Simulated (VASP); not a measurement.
# SiC (P6_3mc) in VASP: further runs, part 2 of 2

VASP 6.6.1.

## (3) Single point, PBE (epitaxial xy strain -2.5%)

The input, INCAR:

```
PREC = Accurate ; ENCUT = 520
EDIFF = 1E-7 ; ISMEAR = -1
SIGMA = 0.02 ; LREAL = F
LASPH = T ; NELM = 60
ALGO = Normal ; ISIF = 2
LWAVE = F ; LCHARG = F
GGA = PE ; NBANDS = 16
```

The input, KPOINTS:

```
regular mesh
0
Gamma
  12 12 6
```

The input, POSCAR:

```
SiC
1.0
    3.0000101912      0.0000000000      0.0000000000
   -1.5000050956      2.5980850372      0.0000000000
    0.0000000000      0.0000000000      5.0709167896
Si C
2 2
Direct
    0.3333333333      0.6666666667      0.5012143132
    0.6666666667      0.3333333333      1.0012143132
    0.3333333333      0.6666666667      0.8737856868
    0.6666666667      0.3333333333      0.3737856868
```

Potentials or basis: VASP PAW PBE potentials, release 64 (Si, C).

Started as:

```
> cat potpaw_PBE.64/Si/POTCAR potpaw_PBE.64/C/POTCAR > POTCAR
> mpirun -np 1 vasp_std > vasp.out
```

It took 26 s on 1 thread of Intel Xeon Platinum 8488C (Sapphire Rapids), shared host; peak memory 0.17 GiB.

Results (log left out):

```
Free energy            : -29.9622 eV
Pressure               : 14.8 GPa
Largest force          : 0.039 eV/Å
Band gap on the k mesh : 1.95 eV (least direct gap 4.29 eV)
```

Forces on the atoms (eV/Å):
```
Si   0.000  0.000  0.039
Si   0.000  0.000  0.039
C    0.000  0.000 -0.039
C    0.000  0.000 -0.039
```

Stress tensor (GPa, compression positive):
```
20.27  0.00  0.00
 0.00 20.27  0.00
 0.00  0.00  3.76
```

Levels at points of the mesh, in eV from the valence-band top:
| k point | band 6 | band 7 | band 8 | band 9 | band 10 | band 11 |
| --- | --- | --- | --- | --- | --- | --- |
| (0.00, 0.00, 0.00) | -0.44 | 0.00 | 0.00 | 5.59 | 5.97 | 7.11 |
| (0.50, 0.00, 0.00) | -3.54 | -3.32 | -1.29 | 3.00 | 3.94 | 7.18 |
| (0.00, 0.00, 0.50) | -0.65 | -0.65 | -0.65 | 6.55 | 6.55 | 7.75 |
| (0.50, 0.00, 0.50) | -2.64 | -2.47 | -2.47 | 3.17 | 3.17 | 5.31 |

Caveat: the cell differs from its parent crystal (epitaxial xy strain -2.5%); the stress differs along the axes, from 4 to 20 GPa. A k mesh can miss the band edges.

## (4) Single point, r2SCAN (strain -4.9%)

The input, POSCAR:

```
SiC
1.0
    2.9234338163      0.0000000000      0.0000000000
   -1.4617169081      2.5317679512      0.0000000000
    0.0000000000      0.0000000000      4.7987321827
Si C
2 2
Direct
    0.3333333333      0.6666666667      0.4996982067
    0.6666666667      0.3333333333      0.9996982067
    0.3333333333      0.6666666667      0.8753017933
    0.6666666667      0.3333333333      0.3753017933
```

The input, INCAR.step1:

```
SYSTEM = SiC
PREC     = Accurate       ! precision mode
ENCUT    = 520            ! plane-wave cutoff, eV
ISMEAR   = 0              ! smearing method
SIGMA    = 0.01           ! smearing width, eV
LREAL    = .FALSE.        ! projectors in reciprocal space
LASPH    = .TRUE.         ! aspherical terms in the spheres
NELM     = 60             ! most SCF steps
NBANDS   = 16             ! bands
GGA      = PE             ! functional
ALGO     = Normal         ! electronic algorithm
EDIFF    = 1E-4           ! SCF threshold, eV
LWAVE    = .TRUE.         ! write WAVECAR
LCHARG   = .FALSE.        ! write CHGCAR
```

The input, INCAR.step2:

```
SYSTEM = SiC
PREC     = Accurate       ! precision mode
ENCUT    = 520            ! plane-wave cutoff, eV
EDIFF    = 1E-6           ! SCF threshold, eV
ISMEAR   = 0              ! smearing method
SIGMA    = 0.01           ! smearing width, eV
LREAL    = .FALSE.        ! projectors in reciprocal space
LASPH    = .TRUE.         ! aspherical terms in the spheres
NELM     = 60             ! most SCF steps
ALGO     = Normal         ! electronic algorithm
ISIF     = 2              ! what is computed and relaxed
LWAVE    = .FALSE.        ! write WAVECAR
LCHARG   = .FALSE.        ! write CHGCAR
METAGGA  = R2SCAN         ! meta-GGA
LMIXTAU  = .TRUE.       
NBANDS   = 16             ! bands
ISTART   = 1
```

The input, KPOINTS:

```
Automatic mesh
0
G
  12 12 6
  0 0 0
```

Started as:

```
> cat potpaw_PBE.64/Si/POTCAR potpaw_PBE.64/C/POTCAR > POTCAR
> cp INCAR.step1 INCAR
> mpirun -np 1 vasp_std > vasp.out
> cp INCAR.step2 INCAR
> mpirun -np 1 vasp_std > vasp.out
```

It took 85 s on 1 thread of Intel Xeon Platinum 8488C (Sapphire Rapids), shared host; peak memory 0.17 GiB.

It converged, with:

| Item | Value |
| --- | --- |
| Free energy | -37.8998 eV |
| Pressure | 45.9 GPa |
| Band gap on the k mesh | 2.41 eV (least direct gap 4.85 eV) |

Stress tensor (GPa, compression positive):
```
46.32  0.00  0.00
 0.00 46.32  0.00
 0.00  0.00 45.15
```

Levels at points of the mesh, in eV from the valence-band top:
```csv
k point,band 5,band 6,band 7,band 8,band 9,band 10,band 11,band 12
"(0.00, 0.00, 0.00)",-1.45,-0.13,0.00,0.00,6.82,8.23,8.23,8.43
"(0.50, 0.00, 0.00)",-6.16,-3.80,-3.79,-1.29,3.56,4.84,8.31,8.71
"(0.00, 0.00, 0.50)",-0.78,-0.78,-0.78,-0.78,7.93,7.93,8.83,8.83
"(0.50, 0.00, 0.50)",-2.76,-2.76,-2.60,-2.60,4.08,4.08,6.57,6.57
```

Caveat: the cell differs from its parent crystal (strain -4.9%); the cell stands under pressure; the PAW data sets were made with another functional, which shifts forces and pressure a little. A k mesh can miss the band edges.

## (5) Single point, r2SCAN (epitaxial xy strain -2.5%)

The input, POSCAR:

```
SiC
1.0
    3.0000101912      0.0000000000      0.0000000000
   -1.5000050956      2.5980850372      0.0000000000
    0.0000000000      0.0000000000      5.0709167896
Si C
2 2
Direct
    0.3333333333      0.6666666667      0.5012143132
    0.6666666667      0.3333333333      1.0012143132
    0.3333333333      0.6666666667      0.8737856868
    0.6666666667      0.3333333333      0.3737856868
```

The input, INCAR.step1:

```
SYSTEM = SiC
PREC = Accurate
ENCUT = 520
ISMEAR = 0
SIGMA = 0.01
LREAL = .FALSE.
LASPH = .TRUE.
NELM = 60
NBANDS = 16
GGA = PE
ALGO = Normal
EDIFF = 1E-4
LWAVE = .TRUE.
LCHARG = .FALSE.
```

The input, INCAR.step2:

```
SYSTEM = SiC
PREC = Accurate
ENCUT = 520
EDIFF = 1E-7
ISMEAR = 0
SIGMA = 0.01
LREAL = .FALSE.
LASPH = .TRUE.
NELM = 60
ALGO = Normal
ISIF = 2
LWAVE = .FALSE.
LCHARG = .FALSE.
METAGGA = R2SCAN
LMIXTAU = .TRUE.
NBANDS = 16
ISTART = 1
```

KPOINTS is that of step 4.

Started as:

```
> cat potpaw_PBE.64/Si/POTCAR potpaw_PBE.64/C/POTCAR > POTCAR
> cp INCAR.step1 INCAR
> mpirun -np 1 vasp_std > vasp.out
> cp INCAR.step2 INCAR
> mpirun -np 1 vasp_std > vasp.out
```

Run time: 93 s. Hardware: 1 thread of Intel Xeon Platinum 8488C (Sapphire Rapids), shared host; peak memory 0.18 GiB.

Results (log left out):

| Property | Result |
| --- | --- |
| Free energy | -38.5362 eV |
| Pressure | 11.2 GPa |
| Band gap on the k mesh | 2.34 eV (least direct gap 4.83 eV) |

Stress tensor (GPa, compression positive):
```
16.93  0.00  0.00
 0.00 16.93  0.00
 0.00  0.00 -0.31
```

Levels at points of the mesh, in eV from the valence-band top:
```csv
k point,band 4,band 5,band 6,band 7,band 8,band 9,band 10,band 11,band 12,band 13
"(0.00, 0.00, 0.00)",-1.27,-1.27,-0.45,0.00,0.00,6.20,6.51,7.66,7.66,8.81
"(0.50, 0.00, 0.00)",-6.89,-5.89,-3.62,-3.47,-1.35,3.47,4.39,7.79,7.80,10.53
"(0.00, 0.00, 0.50)",-5.10,-0.68,-0.68,-0.68,-0.68,7.18,7.18,8.32,8.32,8.32
"(0.50, 0.00, 0.50)",-8.83,-2.76,-2.76,-2.59,-2.59,3.61,3.61,5.86,5.86,11.23
```

Caveat: the cell differs from its parent crystal (epitaxial xy strain -2.5%); the stress differs along the axes, from -0 to 17 GPa; the PAW data sets were made with another functional, which shifts forces and pressure a little. A k mesh can miss the band edges.

## (6) Single point, HSE06 (strain -4.9%)

The input, POSCAR:

```
SiC
1.0
    2.9234338163      0.0000000000      0.0000000000
   -1.4617169081      2.5317679512      0.0000000000
    0.0000000000      0.0000000000      4.7987321827
Si C
2 2
Direct
    0.3333333333      0.6666666667      0.4996982067
    0.6666666667      0.3333333333      0.9996982067
    0.3333333333      0.6666666667      0.8753017933
    0.6666666667      0.3333333333      0.3753017933
```

The input, INCAR.step1:

```
  PREC = Accurate
  ENCUT = 520
  EDIFF = 1E-5
  ISMEAR = 0
  SIGMA = 0.01
  LREAL = F
  LASPH = T
  NELM = 80
  ALGO = Normal
  ISIF = 2
  LWAVE = T
  LCHARG = F
  GGA = PE
  NBANDS = 16
```

The input, INCAR.step2:

```
  PREC = Accurate
  ENCUT = 520
  EDIFF = 1E-6
  ISMEAR = 0
  SIGMA = 0.01
  LREAL = F
  LASPH = T
  NELM = 80
  ALGO = Normal
  ISIF = 2
  LWAVE = F
  LCHARG = F
  GGA = PE
  LHFCALC = T
  HFSCREEN = 0.2079
  PRECFOCK = Normal
  ISTART = 1
  NBANDS = 16
```

The input, KPOINTS:

```
regular mesh
0
Gamma
  6 6 4
```

Potentials or basis: VASP PAW PBE potentials, release 64 (Si, C).

Started as:

```
> cat potpaw_PBE.64/Si/POTCAR potpaw_PBE.64/C/POTCAR > POTCAR
> cp INCAR.step1 INCAR
> mpirun -np 1 vasp_std > vasp.out
> cp INCAR.step2 INCAR
> mpirun -np 1 vasp_std > vasp.out
```

Run time: 16 min. Hardware: 1 thread of Intel Xeon Platinum 8488C (Sapphire Rapids), shared host; peak memory 0.25 GiB.

Results (log left out):

| Item | Value |
| --- | --- |
| Free energy | -34.1412 eV |
| Pressure | 44.5 GPa |
| Largest force | 0.020 eV/Å |
| Band gap on the k mesh | 2.90 eV (least direct gap 5.43 eV) |

Forces on the atoms (eV/Å):
```
Si   0.000  0.000 -0.020
Si   0.000  0.000 -0.020
C    0.000  0.000  0.020
C    0.000  0.000  0.020
```

Stress tensor (GPa, compression positive):
```
45.08  0.00  0.00
 0.00 45.08  0.00
 0.00  0.00 43.50
```

Levels at points of the mesh, in eV from the valence-band top:
```tsv
k point	band 4	band 5	band 6	band 7	band 8	band 9	band 10	band 11	band 12	band 13
(0.00, 0.00, 0.00)	-1.53	-1.53	-0.13	0.00	0.00	7.43	8.94	8.94	9.14	10.59
(0.50, 0.00, 0.00)	-7.34	-6.51	-3.98	-3.98	-1.36	4.07	5.44	9.05	9.36	12.74
(0.00, 0.00, 0.50)	-5.21	-0.82	-0.82	-0.82	-0.82	8.56	8.56	9.56	9.56	9.56
(0.50, 0.00, 0.50)	-9.85	-2.91	-2.91	-2.72	-2.72	4.64	4.64	7.16	7.16	13.08
```

Caveat: the cell differs from its parent crystal (strain -4.9%); the cell stands under pressure; the PAW data sets were made with another functional, which shifts forces and pressure a little.

## (7) Summary

```tsv
level	cell	k mesh	smearing	grid for exact exchange (PRECFOCK)	share of exact exchange	screening parameter	gap on the mesh (eV)	pressure (GPa)	largest force (eV/Å)
PBE	a = 2.923, b = 2.923, c = 4.799 Å, angles 90.0, 90.0, 120.0°, 4 atoms, strain -4.9%	12 × 12 × 6	fermi-dirac 0.02 eV	-	-	-	1.97	49.4	0.01
PBE	a = 3.000, b = 3.000, c = 5.071 Å, angles 90.0, 90.0, 120.0°, 4 atoms, epitaxial xy strain -2.5%	12 × 12 × 6	fermi-dirac 0.02 eV	-	-	-	1.95	14.8	0.04
r2SCAN	a = 2.923, b = 2.923, c = 4.799 Å, angles 90.0, 90.0, 120.0°, 4 atoms, strain -4.9%	12 × 12 × 6	gaussian 0.01 eV	-	-	-	2.41	45.9	-
r2SCAN	a = 3.000, b = 3.000, c = 5.071 Å, angles 90.0, 90.0, 120.0°, 4 atoms, epitaxial xy strain -2.5%	12 × 12 × 6	gaussian 0.01 eV	-	-	-	2.34	11.2	-
HSE06	a = 2.923, b = 2.923, c = 4.799 Å, angles 90.0, 90.0, 120.0°, 4 atoms, strain -4.9%	6 × 6 × 4	gaussian 0.01 eV	Normal	0.25	0.2079 1/Å	2.90	44.5	0.02
```

Alike in all rows: task single point; potentials or basis VASP PAW PBE potentials, release 64 (Si, C); no spin polarisation; cutoff (eV) 520.

Caveats: the cell stands under pressure (at least some runs); the PAW data sets were made with another functional, which shifts forces and pressure a little (at least some runs); the stress differs along the axes, from 4 to 20 GPa (at least some runs); the stress differs along the axes, from -0 to 17 GPa (at least some runs).

Absolute energies hang on the potentials; compare differences alone.
